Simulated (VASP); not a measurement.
# TiO2 (I4_1/amd) in VASP: single point with LDA

Aim: the single point of TiO2 with LDA.

Everything below comes from runs of VASP 6.6.1. Logs are shortened: lines on timing, memory, paths and dates and some standing lists are left out, and cuts for length are marked.

**1. The cell of the first run**

It takes space group I4_1/amd (No. 141, tetragonal). Conventional cell: a = 3.834 Å, b = 3.834 Å, c = 9.640 Å, α = 90.00°, β = 90.00°, γ = 90.00°. Within 2.6 Å of Ti (site symmetry -4m2) lie 6 O at 1.96 to 2.01 Å. O (site symmetry 2mm) has 3 Ti at 1.96 to 2.01 Å and 2 O at 2.50 Å within 2.6 Å.

**2. Single point, LDA**

The input, INCAR:

```
SYSTEM = TiO2
ALGO = Normal
EDIFF = 1E-6
ENCUT = 1340
GGA_COMPAT = .False.
ISIF = 2
ISMEAR = 0
LASPH = .True.
LCHARG = .False.
LREAL = .False.
LWAVE = .False.
NBANDS = 33
NELM = 120
PREC = Accurate
SIGMA = 0.01
```

The input, KPOINTS:

```
k-points
0
Gamma
  8 8 8
  0 0 0
```

The input, POSCAR:

```
TiO2
1.0
   -1.9169989080      1.9169989080      4.8199032318
    1.9169989080     -1.9169989080      4.8199032318
    1.9169989080      1.9169989080     -4.8199032318
Ti O
2 4
Direct
    0.0000000000      0.0000000000      0.0000000000
    0.7500000000      0.2500000000      0.5000000000
    0.2081000000      0.2081000000      0.0000000000
    0.9581000000      0.4581000000      0.5000000000
    0.5419000000      0.0419000000      0.5000000000
    0.7919000000      0.7919000000      0.0000000000
```

Potentials or basis: VASP PAW LDA potentials, release 64 (Ti_sv, O_h).

Launch:

```
cat potpaw_LDA.64/Ti_sv/POTCAR potpaw_LDA.64/O_h/POTCAR > POTCAR
mpirun -np 1 vasp_std > vasp.out
```

OUTCAR:

```text
SYSTEM = TiO2
   EDIFF = 1E-6
   ENCUT = 1340
   ISIF = 2
   ISMEAR = 0
   LASPH = .True.
   LREAL = .False.
   NELM = 120
   PREC = Accurate

 ion  position               nearest neighbor table
   1  0.000  0.000  0.000-   5 1.96   4 1.96   5 1.96   4 1.96   3 2.01   6 2.01
   2  0.750  0.250  0.500-   6 1.96   3 1.96   6 1.96   3 1.96   4 2.01   5 2.01
   3  0.208  0.208  0.000-   2 1.96   2 1.96   1 2.01
   4  0.958  0.458  0.500-   1 1.96   1 1.96   2 2.01
   5  0.542  0.042  0.500-   1 1.96   1 1.96   2 2.01
   6  0.792  0.792  0.000-   2 1.96   2 1.96   1 2.01

  LATTYP: Found a body centered tetragonal cell.
 ALAT       =     3.8339978160
 C/A-ratio  =     2.5142962845

  Lattice vectors:

 A1 = (  -1.9169989080,   1.9169989080,   4.8199032318)
 A2 = (   1.9169989080,  -1.9169989080,   4.8199032318)
 A3 = (   1.9169989080,   1.9169989080,  -4.8199032318)

Analysis of symmetry for initial positions (statically):
=====================================================================
 Subroutine PRICEL returns:
 Original cell was already a primitive cell.

 Routine SETGRP: Setting up the symmetry group for a
 body centered tetragonal supercell.

 Subroutine GETGRP returns: Found 16 space group operations
 (whereof  8 operations were pure point group operations)
 out of a pool of 16 trial point group operations.

The static configuration has the point symmetry D_2d.
 The point group associated with its full space group is D_4h.

Analysis of symmetry for dynamics (positions and initial velocities):
=====================================================================
 Subroutine PRICEL returns:
 Original cell was already a primitive cell.

 Routine SETGRP: Setting up the symmetry group for a
 body centered tetragonal supercell.

 Subroutine GETGRP returns: Found 16 space group operations
 (whereof  8 operations were pure point group operations)
 out of a pool of 16 trial point group operations.

The dynamic configuration has the point symmetry D_2d.
 The point group associated with its full space group is D_4h.

 Subroutine INISYM returns: Found 16 space group operations
 (whereof  8 operations are pure point group operations),
 and found     1 'primitive' translations

----------------------------------------------------------------------------------------

                                     Primitive cell

  volume of cell :      70.8504

  direct lattice vectors                    reciprocal lattice vectors
    -1.916998908  1.916998908  4.819903232     0.000000000  0.260824353  0.103736522
     1.916998908 -1.916998908  4.819903232     0.260824353  0.000000000  0.103736522
     1.916998908  1.916998908 -4.819903232     0.260824353  0.260824353  0.000000000

  length of vectors
     5.530030451  5.530030451  5.530030451     0.280696650  0.280696650  0.368861337

  position of ions in fractional coordinates (direct lattice)
     0.000000000  0.000000000  0.000000000
     0.750000000  0.250000000  0.500000000
     0.208100000  0.208100000  0.000000000
     0.958100000  0.458100000  0.500000000
     0.541900000  0.041900000  0.500000000
     0.791900000  0.791900000  0.000000000

  ion indices of the primitive-cell ions
   primitive index   ion index
                 1           1
                 2           2
                 3           3
                 4           4
                 5           5
                 6           6

----------------------------------------------------------------------------------------

 KPOINTS: k-points

Automatic generation of k-mesh.
 Grid dimensions read from file:
 generate k-points for:    8    8    8

 Generating k-lattice:

  Cartesian coordinates                     Fractional coordinates (reciprocal lattice)
     0.000000000  0.032603044  0.012967065     0.125000000  0.000000000  0.000000000
     0.032603044  0.000000000  0.012967065     0.000000000  0.125000000  0.000000000
     0.032603044  0.032603044  0.000000000     0.000000000  0.000000000  0.125000000

  Length of vectors
     0.035087081  0.035087081  0.046107667

  Shift w.r.t. Gamma in fractional coordinates (k-lattice)
     0.000000000  0.000000000  0.000000000

 Subroutine IBZKPT returns following result:
 ===========================================

 Found     59 irreducible k-points:

 Following reciprocal coordinates:
            Coordinates               Weight
  0.000000  0.000000  0.000000      1.000000
  0.125000  0.000000  0.000000      8.000000
  0.250000  0.000000  0.000000      8.000000
  0.375000 -0.000000  0.000000      8.000000
  0.500000  0.000000  0.000000      4.000000
  0.125000  0.125000  0.000000      8.000000
[... 16 lines left out ...]
  0.250000  0.125000  0.125000     16.000000
  0.375000  0.125000  0.125000      8.000000
 [... further k-points ...]
   k-points           NKPTS =     59   k-points in BZ     NKDIM =     59   number of bands    NBANDS=     33
   number of dos      NEDOS =    301   number of ions     NIONS =      6
   total plane-waves  NPLWV = 343000
   dimension x,y,z NGX =    70 NGY =   70 NGZ =   70
   dimension x,y,z NGXF=   140 NGYF=  140 NGZF=  140
   ions per type =               2   4
   NGX,Y,Z   is equivalent  to a cutoff of  21.04, 21.04, 21.04 a.u.
   NGXF,Y,Z  is equivalent  to a cutoff of  42.09, 42.09, 42.09 a.u.
 SYSTEM =  TiO2
   PREC   = accura    normal or accurate (medium, high low for compatibility)
   ISTART =      0    job   : 0-new  1-cont  2-samecut
   ICHARG =      2    charge: 1-file 2-atom 10-const
   ISPIN  =      1    spin polarized calculation?
   LNONCOLLINEAR =      F non collinear calculations
   LSORBIT =      F    spin-orbit coupling
   LASPH  =      T    aspherical Exc in radial PAW
   ENCUT  = 1340.0 eV  98.49 Ry    9.92 a.u.  16.51 16.51 16.51*2*pi/ulx,y,z
   NELM   =    120;   NELMIN=  2; NELMDL= -5     # of ELM steps
   EDIFF  = 0.1E-05   stopping-criterion for ELM
   LREAL  =      F    real-space projection
   EDIFFG = 0.1E-04   stopping-criterion for IOM
   NSW    =      0    number of steps for IOM
   IBRION =     -1    ionic relax: 0-MD 1-quasi-New 2-CG
   NFREE  =      0    steps in history (QN), initial steepest desc. (CG)
   ISIF   =      2    stress and relaxation
   ISYM   =      2    0-nonsym 1-usesym 2-fastsym
   POTIM  = 0.5000    time-step for ionic-motion
   TEBEG  =    0.0;   TEEND  =   0.0 temperature during run
   PSTRESS=    0.0 pullay stress
   NELECT =      48.0000    total number of electrons
   NUPDOWN=      -1.0000    fix difference up-down
   EMIN   =  10.00;   EMAX   =-10.00  energy-range for DOS
   EFERMI =   0.00;   METHOD = LEGACY
   ISMEAR =     0;   SIGMA  =   0.01  broadening in eV -4-tet -1-fermi 0-gaus
   EFERMI_NEDOS =   21; number of points for ismear=-14 and -15
   IALGO  =     38    algorithm
   IMIX   =      4    mixing-type and parameters
     AMIX     =   0.40;   BMIX     =  1.00
     AMIX_MAG =   1.60;   BMIX_MAG =  1.00
  volume/ion in A,a.u.               =      11.81        79.69
  Fermi-wavevector in a.u.,A,eV,Ry     =   1.437831  2.717107 28.128120  2.067358
  Thomas-Fermi vector in A             =   2.556865
   LORBIT       =      0    0 simple, 1 ext, 2 COOP (PROOUT), +10 PAW based schemes
   GGA     = CA    functional components
   LHFCALC =     F    Hartree Fock is set to
   AEXX    =    0.0000 exact exchange contribution
   IVDW    =     0    specifies the selected vdW correction
   LEPSILON=     F    determine dielectric tensor
   LRPA    =     F    only Hartree local field effects (RPA)
 non-spin polarized calculation
 Gauss-broadening in eV      SIGMA  =   0.01
  energy-cutoff  :     1340.00
  volume of cell :       70.85
 maximum number of plane-waves:      7933
 NGX is ok and might be reduce to    70

 number of electron      48.0000001 magnetization

 Free energy of the ion-electron system (eV)
  ---------------------------------------------------
  ext. energy  EPLUGINS =         0.00000000
  ---------------------------------------------------
  free energy    TOTEN  =       -58.69290174 eV

  energy without entropy =      -58.69290174  energy(sigma->0) =      -58.69290174

 E-fermi :   3.3410     XC(G=0): -11.1521

 val. band max:        3.1404330534   @ k =  -0.3750   0.3750   0.0000
 cond. band min:       5.0945416442   @ k =   0.0000   0.0000   0.0000
 fundamental gap:      1.9541085909
 Fermi energy:         3.3409732962

 k-point     1 :       0.0000    0.0000    0.0000
  band No.  band energies     occupation
      1     -52.6379      2.00000
      2     -52.5838      2.00000
      3     -29.4608      2.00000
      4     -29.2431      2.00000
      5     -29.2431      2.00000
      6     -29.1780      2.00000
[... 25 lines left out ...]
     32       8.1979      0.00000
     33       8.2011      0.00000

 k-point     2 :       0.1250    0.0000    0.0000
  band No.  band energies     occupation
      1     -52.6361      2.00000
      2     -52.5850      2.00000
      3     -29.4567      2.00000
      4     -29.2604      2.00000
      5     -29.2444      2.00000
      6     -29.1849      2.00000
[... 25 lines left out ...]
     32       8.3221      0.00000
     33       8.5923      0.00000

 k-point     3 :       0.2500    0.0000    0.0000
  band No.  band energies     occupation
      1     -52.6312      2.00000
      2     -52.5885      2.00000
      3     -29.4469      2.00000
      4     -29.3001      2.00000
      5     -29.2473      2.00000
      6     -29.1989      2.00000
[... 25 lines left out ...]
     32       8.6811      0.00000
     33       9.0692      0.00000

 k-point     4 :       0.3750   -0.0000    0.0000
  band No.  band energies     occupation
      1     -52.6254      2.00000
      2     -52.5930      2.00000
      3     -29.4367      2.00000
      4     -29.3398      2.00000
      5     -29.2499      2.00000
      6     -29.2079      2.00000
[... 673 lines left out ...]
     32       9.4252      0.00000
     33       9.7896      0.00000

 k-point    23 :       0.2500    0.1250    0.1250
  band No.  band energies     occupation
      1     -52.6207      2.00000
      2     -52.5958      2.00000
      3     -29.4358      2.00000
      4     -29.3605      2.00000
      5     -29.2778      2.00000
      6     -29.2368      2.00000
[... 25 lines left out ...]
     32       9.5045      0.00000
     33       9.9511      0.00000

 k-point    24 :       0.3750    0.1250    0.1250
  band No.  band energies     occupation
      1     -52.6175      2.00000
      2     -52.5984      2.00000
      3     -29.4306      2.00000
      4     -29.3769      2.00000
      5     -29.2794      2.00000
      6     -29.2422      2.00000
[... 25 lines left out ...]
     32       9.5026      0.00000
     33      10.0287      0.00000

 [... further k-points ...]

------------------------ aborting loop because EDIFF is reached ----------------------------------------

  FORCE on cell =-STRESS in cart. coord.  units (eV):
  Direction    XX          YY          ZZ          XY          YZ          ZX
  --------------------------------------------------------------------------------------
  -------------------------------------------------------------------------------------
  Total       -6.0093580     -6.0093580     -5.8569282      0.0000000     -0.0000000      0.0000000
  in kB     -135.8928541   -135.8928541   -132.4458760      0.0000000     -0.0000000      0.0000000
  external PRESSURE =    -134.7438614 kB  Pullay stress =       0.0000000 kB

 VOLUME and BASIS-vectors are now :
 -----------------------------------------------------------------------------
  energy-cutoff  :     1340.00
  volume of cell :       70.85
      direct lattice vectors                 reciprocal lattice vectors
    -1.916998908  1.916998908  4.819903232     0.000000000  0.260824353  0.103736522
     1.916998908 -1.916998908  4.819903232     0.260824353  0.000000000  0.103736522
     1.916998908  1.916998908 -4.819903232     0.260824353  0.260824353  0.000000000

 POSITION                                       TOTAL-FORCE (eV/Angst)
 -----------------------------------------------------------------------------------
      0.00000      0.00000      0.00000         0.000000      0.000000      0.000000
      0.00000      1.91700      2.40995         0.000000      0.000000      0.000000
      0.00000      0.00000      2.00604         0.000000     -0.000000     -0.310038
      0.00000      1.91700      4.41600        -0.000000      0.000000     -0.310038
      0.00000      1.91700      0.40391        -0.000000      0.000000      0.310038
      0.00000      0.00000      7.63376         0.000000     -0.000000      0.310038
 -----------------------------------------------------------------------------------
    total drift:                               -0.000000     -0.000000      0.000000

  FREE ENERGIE OF THE ION-ELECTRON SYSTEM (eV)
  ---------------------------------------------------
  free  energy   TOTEN  =       -58.6929017378 eV

  energy  without entropy=      -58.6929017378  energy(sigma->0) =      -58.69290174
```

Wall time 22 min (1 thread of Intel Xeon Platinum 8488C (Sapphire Rapids), shared host); peak memory 0.75 GiB.

Results:

```
Free energy            : -58.6929 eV
Pressure               : -13.5 GPa
Largest force          : 0.310 eV/Å
Band gap on the k mesh : 1.95 eV (least direct gap 2.26 eV)
```

Forces in eV/Å, atoms in the order of the input:
```
Ti   0.000  0.000  0.000
Ti   0.000  0.000  0.000
O    0.000  0.000 -0.310
O    0.000  0.000 -0.310
O    0.000  0.000  0.310
O    0.000  0.000  0.310
```

Levels at points of the mesh, in eV from the valence-band top:
```
           k point  band 20  band 21  band 22  band 23  band 24  band 25  band 26  band 27  band 28  band 29
(0.00, 0.00, 0.00)    -0.76    -0.76    -0.73    -0.41    -0.41     1.95     2.67     3.74     3.74     3.79
(0.50, 0.00, 0.00)    -1.90    -1.88    -0.89    -0.86    -0.60     3.03     3.33     3.35     3.44     4.06
(0.50, 0.50, 0.00)    -2.55    -2.00    -2.00    -0.01    -0.01     3.13     3.13     3.60     3.60     4.64
(0.50, 0.50, 0.50)    -1.31    -1.24    -1.24    -0.10    -0.10     2.30     2.30     3.53     3.53     4.01
```

Caveat: the cell stands under tension. A k mesh can miss the band edges.
